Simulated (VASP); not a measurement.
# Al (Cmce) in VASP: single point with PBE

Aim: the single point of Al with PBE.

All numbers are computed with VASP 6.6.1; they aren't measurements. Logs are shortened: lines on timing, memory, paths and dates and some standing lists are left out, and cuts for length are marked.

## (1) The cell of the first run

The structure is orthorhombic, space group Cmce (No. 64). Conventional cell: a = 4.443 Å, b = 8.063 Å, c = 4.578 Å, α = 90.00°, β = 90.00°, γ = 90.00°. Al (site symmetry m) has 7 Al at 2.59 to 2.77 Å within 3.4 Å.

## (2) Single point, PBE

Input file INCAR:

```
PREC     = Accurate       # precision mode
ENCUT    = 520            # plane-wave cutoff, eV
EDIFF    = 1E-7           # SCF threshold, eV
ISMEAR   = 0              # smearing method
SIGMA    = 0.1            # smearing width, eV
LREAL    = F              # projectors in reciprocal space
LASPH    = T              # aspherical terms in the spheres
NELM     = 100            # most SCF steps
ALGO     = Normal         # electronic algorithm
ISIF     = 2              # what is computed and relaxed
LWAVE    = F              # write WAVECAR
LCHARG   = F              # write CHGCAR
GGA      = PE             # functional
NBANDS   = 14             # bands
```

Input file KPOINTS:

```
Automatic mesh
0
Gamma
  12 12 10
```

Input file POSCAR:

```
Al
1.0
    2.2212707551     -4.0317303495      0.0000000000
    2.2212707551      4.0317303495      0.0000000000
    0.0000000000      0.0000000000      4.5783658198
Al
4
Direct
    0.6557115333      0.3442884667      0.4315466820
    0.8442884667      0.1557115333      0.9315466820
    0.3442884667      0.6557115333      0.5684533180
    0.1557115333      0.8442884667      0.0684533180
```

Potentials or basis: VASP PAW PBE potentials, release 64 (Al).

Started as:

```sh
cat potpaw_PBE.64/Al/POTCAR > POTCAR
mpirun -np 1 vasp_std > vasp.out
```

OUTCAR:

```text
PREC = Accurate
   ENCUT = 520
   EDIFF = 1E-7
   ISMEAR = 0
   LREAL = F
   LASPH = T
   NELM = 100
   ISIF = 2
   GGA = PE

 ion  position               nearest neighbor table
   1  0.656  0.344  0.432-   3 2.59   2 2.75   2 2.75   3 2.76   3 2.76   4 2.77   4 2.77
   2  0.844  0.156  0.932-   4 2.59   1 2.75   1 2.75   4 2.76   4 2.76   3 2.77   3 2.77
   3  0.344  0.656  0.568-   1 2.59   4 2.75   4 2.75   1 2.76   1 2.76   2 2.77   2 2.77
   4  0.156  0.844  0.068-   2 2.59   3 2.75   3 2.75   2 2.76   2 2.76   1 2.77   1 2.77

  LATTYP: Found a base centered orthorhombic cell.
 ALAT       =     4.4425415102
 B/A-ratio  =     1.8150557919
 C/A-ratio  =     1.0305735600

  Lattice vectors:

 A1 = (   2.2212707551,  -4.0317303495,   0.0000000000)
 A2 = (   2.2212707551,   4.0317303495,   0.0000000000)
 A3 = (   0.0000000000,   0.0000000000,   4.5783658198)

Analysis of symmetry for initial positions (statically):
=====================================================================
 Subroutine PRICEL returns:
 Original cell was already a primitive cell.

 Routine SETGRP: Setting up the symmetry group for a
 base centered orthorhombic supercell.

 Subroutine GETGRP returns: Found  8 space group operations
 (whereof  4 operations were pure point group operations)
 out of a pool of  8 trial point group operations.

The static configuration has the point symmetry C_2h.
 The point group associated with its full space group is D_2h.

Analysis of symmetry for dynamics (positions and initial velocities):
=====================================================================
 Subroutine PRICEL returns:
 Original cell was already a primitive cell.

 Routine SETGRP: Setting up the symmetry group for a
 base centered orthorhombic supercell.

 Subroutine GETGRP returns: Found  8 space group operations
 (whereof  4 operations were pure point group operations)
 out of a pool of  8 trial point group operations.

The dynamic configuration has the point symmetry C_2h.
 The point group associated with its full space group is D_2h.

 Subroutine INISYM returns: Found  8 space group operations
 (whereof  4 operations are pure point group operations),
 and found     1 'primitive' translations

----------------------------------------------------------------------------------------

                                     Primitive cell

  volume of cell :      82.0037

  direct lattice vectors                    reciprocal lattice vectors
     2.221270755 -4.031730350  0.000000000     0.225096377 -0.124016230  0.000000000
     2.221270755  4.031730350  0.000000000     0.225096377  0.124016230  0.000000000
     0.000000000  0.000000000  4.578365820     0.000000000  0.000000000  0.218418545

  length of vectors
     4.603139513  4.603139513  4.578365820     0.256998841  0.256998841  0.218418545

  position of ions in fractional coordinates (direct lattice)
     0.655711533  0.344288467  0.431546682
     0.844288467  0.155711533  0.931546682
     0.344288467  0.655711533  0.568453318
     0.155711533  0.844288467  0.068453318

  ion indices of the primitive-cell ions
   primitive index   ion index
                 1           1
                 2           2
                 3           3
                 4           4

----------------------------------------------------------------------------------------

 KPOINTS: Automatic mesh

Automatic generation of k-mesh.
 Grid dimensions read from file:
 generate k-points for:   12   12   10

 Generating k-lattice:

  Cartesian coordinates                     Fractional coordinates (reciprocal lattice)
     0.018758031 -0.010334686  0.000000000     0.083333333  0.000000000  0.000000000
     0.018758031  0.010334686  0.000000000     0.000000000  0.083333333  0.000000000
     0.000000000  0.000000000  0.021841854     0.000000000  0.000000000  0.100000000

  Length of vectors
     0.021416570  0.021416570  0.021841854

  Shift w.r.t. Gamma in fractional coordinates (k-lattice)
     0.000000000  0.000000000  0.000000000

 Subroutine IBZKPT returns following result:
 ===========================================

 Found    258 irreducible k-points:

 Following reciprocal coordinates:
            Coordinates               Weight
  0.000000  0.000000  0.000000      1.000000
  0.083333  0.000000  0.000000      4.000000
  0.166667  0.000000  0.000000      4.000000
  0.250000  0.000000  0.000000      4.000000
  0.333333  0.000000  0.000000      4.000000
  0.416667  0.000000  0.000000      4.000000
[... 16 lines left out ...]
  0.500000  0.166667  0.000000      4.000000
 -0.416667  0.166667  0.000000      4.000000
 [... further k-points ...]
   k-points           NKPTS =    258   k-points in BZ     NKDIM =    258   number of bands    NBANDS=     14
   number of dos      NEDOS =    301   number of ions     NIONS =      4
   total plane-waves  NPLWV =  46656
   dimension x,y,z NGX =    36 NGY =   36 NGZ =   36
   dimension x,y,z NGXF=    72 NGYF=   72 NGZF=   72
   ions per type =               4
   NGX,Y,Z   is equivalent  to a cutoff of  13.00, 13.00, 13.07 a.u.
   NGXF,Y,Z  is equivalent  to a cutoff of  26.00, 26.00, 26.14 a.u.
 SYSTEM =  unknown system
   PREC   = accura    normal or accurate (medium, high low for compatibility)
   ISTART =      0    job   : 0-new  1-cont  2-samecut
   ICHARG =      2    charge: 1-file 2-atom 10-const
   ISPIN  =      1    spin polarized calculation?
   LNONCOLLINEAR =      F non collinear calculations
   LSORBIT =      F    spin-orbit coupling
   LASPH  =      T    aspherical Exc in radial PAW
   ENCUT  =  520.0 eV  38.22 Ry    6.18 a.u.   8.56  8.56  8.51*2*pi/ulx,y,z
   NELM   =    100;   NELMIN=  2; NELMDL= -5     # of ELM steps
   EDIFF  = 0.1E-06   stopping-criterion for ELM
   LREAL  =      F    real-space projection
   EDIFFG = 0.1E-05   stopping-criterion for IOM
   NSW    =      0    number of steps for IOM
   IBRION =     -1    ionic relax: 0-MD 1-quasi-New 2-CG
   NFREE  =      0    steps in history (QN), initial steepest desc. (CG)
   ISIF   =      2    stress and relaxation
   ISYM   =      2    0-nonsym 1-usesym 2-fastsym
   POTIM  = 0.5000    time-step for ionic-motion
   TEBEG  =    0.0;   TEEND  =   0.0 temperature during run
   PSTRESS=    0.0 pullay stress
   NELECT =      12.0000    total number of electrons
   NUPDOWN=      -1.0000    fix difference up-down
   EMIN   =  10.00;   EMAX   =-10.00  energy-range for DOS
   EFERMI =   0.00;   METHOD = LEGACY
   ISMEAR =     0;   SIGMA  =   0.10  broadening in eV -4-tet -1-fermi 0-gaus
   EFERMI_NEDOS =   21; number of points for ismear=-14 and -15
   IALGO  =     38    algorithm
   IMIX   =      4    mixing-type and parameters
     AMIX     =   0.40;   BMIX     =  1.00
     AMIX_MAG =   1.60;   BMIX_MAG =  1.00
  volume/ion in A,a.u.               =      20.50       138.35
  Fermi-wavevector in a.u.,A,eV,Ry     =   0.862695  1.630258 10.126043  0.744243
  Thomas-Fermi vector in A             =   1.980535
   LORBIT       =      0    0 simple, 1 ext, 2 COOP (PROOUT), +10 PAW based schemes
   GGA     = PE    functional components
   LHFCALC =     F    Hartree Fock is set to
   AEXX    =    0.0000 exact exchange contribution
   IVDW    =     0    specifies the selected vdW correction
   LEPSILON=     F    determine dielectric tensor
   LRPA    =     F    only Hartree local field effects (RPA)
 non-spin polarized calculation
 Gauss-broadening in eV      SIGMA  =   0.10
  energy-cutoff  :      520.00
  volume of cell :       82.00
 maximum number of plane-waves:      2229
 NGX is ok and might be reduce to    36
   NGX = 17   NGY = 17   NGZ = 17

 number of electron      12.0000000 magnetization

 Free energy of the ion-electron system (eV)
  ---------------------------------------------------
  ext. energy  EPLUGINS =         0.00000000
  ---------------------------------------------------
  free energy    TOTEN  =       -14.26013842 eV

  energy without entropy =      -14.25703984  energy(sigma->0) =      -14.25858913

 E-fermi :   5.6450     XC(G=0):  -9.2589

 val. band max:        5.6422726665   @ k =  -0.2500   0.2500   0.2000
 cond. band min:       5.6469854229   @ k =  -0.1667   0.1667   0.2000
 fundamental gap:      0.0047127564
 Fermi energy:         5.6449766225

 k-point     1 :       0.0000    0.0000    0.0000
  band No.  band energies     occupation
      1      -4.1426      2.00000
      2       2.3827      2.00000
      3       2.5889      2.00000
      4       3.8700      2.00000
      5       4.3508      2.00000
      6       5.0871      2.00000
      7       5.7288      0.23608
      8       6.2682      0.00000
      9       6.3624      0.00000
     10      10.1446      0.00000
     11      10.9043      0.00000
     12      11.1028      0.00000
     13      11.1997      0.00000
     14      11.6585      0.00000

 k-point     2 :       0.0833    0.0000    0.0000
  band No.  band energies     occupation
      1      -4.0772      2.00000
      2       2.4257      2.00000
      3       2.6036      2.00000
      4       3.1794      2.00000
      5       4.1523      2.00000
      6       5.4065      1.99926
      7       5.8100      0.01957
      8       6.0523      0.00000
      9       7.3732      0.00000
     10       9.7633      0.00000
     11       9.8783      0.00000
     12      10.7793      0.00000
     13      11.6925      0.00000
     14      12.0652      0.00000

 k-point     3 :       0.1667    0.0000    0.0000
  band No.  band energies     occupation
      1      -3.8813      2.00000
      2       1.9973      2.00000
      3       2.5411      2.00000
      4       2.8044      2.00000
      5       3.8371      2.00000
      6       4.7354      2.00000
      7       6.7431      0.00000
      8       6.8925      0.00000
      9       8.3289      0.00000
     10       8.9435      0.00000
     11       8.9530      0.00000
     12      10.3229      0.00000
     13      11.2040      0.00000
     14      11.9160      0.00000
[... 324 lines left out ...]
 k-point    23 :       0.5000    0.1667    0.0000
  band No.  band energies     occupation
      1      -2.4931      2.00000
      2      -0.6847      2.00000
      3       0.9931      2.00000
      4       4.0366      2.00000
      5       4.1795      2.00000
      6       4.8941      2.00000
      7       6.5468      0.00000
      8       6.5798      0.00000
      9       7.9332      0.00000
     10       7.9514      0.00000
     11       9.3141      0.00000
     12      11.3443      0.00000
     13      11.3726      0.00000
     14      12.7902      0.00000

 k-point    24 :      -0.4167    0.1667    0.0000
  band No.  band energies     occupation
      1      -3.0293      2.00000
      2       0.2703      2.00000
      3       1.0815      2.00000
      4       3.6349      2.00000
      5       3.7536      2.00000
      6       5.2599      2.00000
      7       7.1286      0.00000
      8       7.3211      0.00000
      9       7.4600      0.00000
     10       8.0283      0.00000
     11       8.6842      0.00000
     12      10.7273      0.00000
     13      12.1168      0.00000
     14      13.1915      0.00000

 [... further k-points ...]
[... 5 lines left out ...]
  --------------------------------------------------------------------------------------
  -------------------------------------------------------------------------------------
  Total       -0.0101158     -0.0068481     -0.0058388      0.0000000      0.0000000      0.0000000
  in kB       -0.1976403     -0.1337978     -0.1140780      0.0000000      0.0000000      0.0000000
  external PRESSURE =      -0.1485054 kB  Pullay stress =       0.0000000 kB

 VOLUME and BASIS-vectors are now :
 -----------------------------------------------------------------------------
  energy-cutoff  :      520.00
  volume of cell :       82.00
      direct lattice vectors                 reciprocal lattice vectors
     2.221270755 -4.031730350  0.000000000     0.225096377 -0.124016230  0.000000000
     2.221270755  4.031730350  0.000000000     0.225096377  0.124016230  0.000000000
     0.000000000  0.000000000  4.578365820     0.000000000  0.000000000  0.218418545

 POSITION                                       TOTAL-FORCE (eV/Angst)
 -----------------------------------------------------------------------------------
      2.22127     -1.25557      1.97578         0.000000      0.000162     -0.000982
      2.22127     -2.77616      4.26496         0.000000     -0.000162     -0.000982
      2.22127      1.25557      2.60259         0.000000     -0.000162      0.000982
      2.22127      2.77616      0.31340         0.000000      0.000162      0.000982
 -----------------------------------------------------------------------------------
    total drift:                                0.000000      0.000000     -0.000000

  FREE ENERGIE OF THE ION-ELECTRON SYSTEM (eV)
  ---------------------------------------------------
  free  energy   TOTEN  =       -14.2601384176 eV

  energy  without entropy=      -14.2570398398  energy(sigma->0) =      -14.25858913
```

Run time: 2.7 min. Hardware: 1 thread of Intel Xeon 6975P-C, shared host; peak memory 0.35 GiB.

What came out:

| Property | Result |
| --- | --- |
| Free energy | -14.2601 eV |
| Pressure | 0.0 GPa |
| Band gap on the k mesh | zero (band 6 reaches 5.97 eV, above the bottom of band 7 at 5.10 eV) |

Levels at points of the mesh, in eV from the Fermi level:
| k point | band 2 | band 3 | band 4 | band 5 | band 6 | band 7 | band 8 | band 9 | band 10 | band 11 |
| --- | --- | --- | --- | --- | --- | --- | --- | --- | --- | --- |
| (0.00, 0.00, 0.00) | -3.26 | -3.06 | -1.77 | -1.29 | -0.56 | 0.08 | 0.62 | 0.72 | 4.50 | 5.26 |
| (0.50, 0.00, 0.00) | -7.47 | -2.89 | -2.89 | -1.26 | -1.26 | 0.30 | 0.30 | 3.76 | 3.76 | 4.09 |
| (0.50, 0.50, 0.00) | -6.39 | -2.85 | -2.55 | -1.88 | -1.36 | 0.49 | 0.62 | 3.28 | 3.47 | 4.19 |
| (0.00, 0.00, 0.50) | -8.07 | -0.26 | -0.26 | -0.25 | -0.25 | 0.90 | 0.90 | 1.58 | 1.58 | 2.77 |
| (0.50, 0.00, 0.50) | -6.06 | -5.49 | -5.49 | -1.62 | -1.62 | 0.08 | 0.08 | 6.43 | 6.43 | 6.79 |
| (0.50, 0.50, 0.50) | -6.76 | -4.65 | -4.65 | -1.25 | -1.25 | -0.29 | -0.29 | 6.36 | 6.36 | 6.86 |
